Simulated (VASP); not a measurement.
Input of a VASP 6.6.1 run:

INCAR

```
ALGO = Normal ; EDIFF = 1E-7
ENCUT = 520 ; GGA = PE
ISIF = 2 ; ISMEAR = -1
LASPH = T ; LCHARG = F
LREAL = F ; LWAVE = F
NBANDS = 12 ; NELM = 60
PREC = Accurate ; SIGMA = 0.05
```

The input KPOINTS:

```
k-points
0
Gamma
  15 15 15
```

Contents of POSCAR:

```
In
1.0
   -1.9357714232      1.9071639637      1.9071639637
    1.9071639637     -1.9357714232      1.9071639637
    1.9071639637      1.9071639637     -1.9357714232
In
1
Direct
    0.0000000000      0.0000000000      0.0000000000
```

Potentials or basis: VASP PAW PBE potentials, release 64 (In_d).

The run is started by

```sh
$ cat potpaw_PBE.64/In_d/POTCAR > POTCAR
$ mpirun -np 1 vasp_std > vasp.out
```

(1) What does it give for the pressure?

## Answers

(1) 0.0 GPa.

Caveat: the cell differs from its parent crystal (equal xy, yz and zx shear strains of -1.5 %).

Run time: the PBE single point behind this took 63 s of wall time on one MPI rank of Intel Xeon Platinum 8559C (Emerald Rapids). The host was shared, so the time is rough.
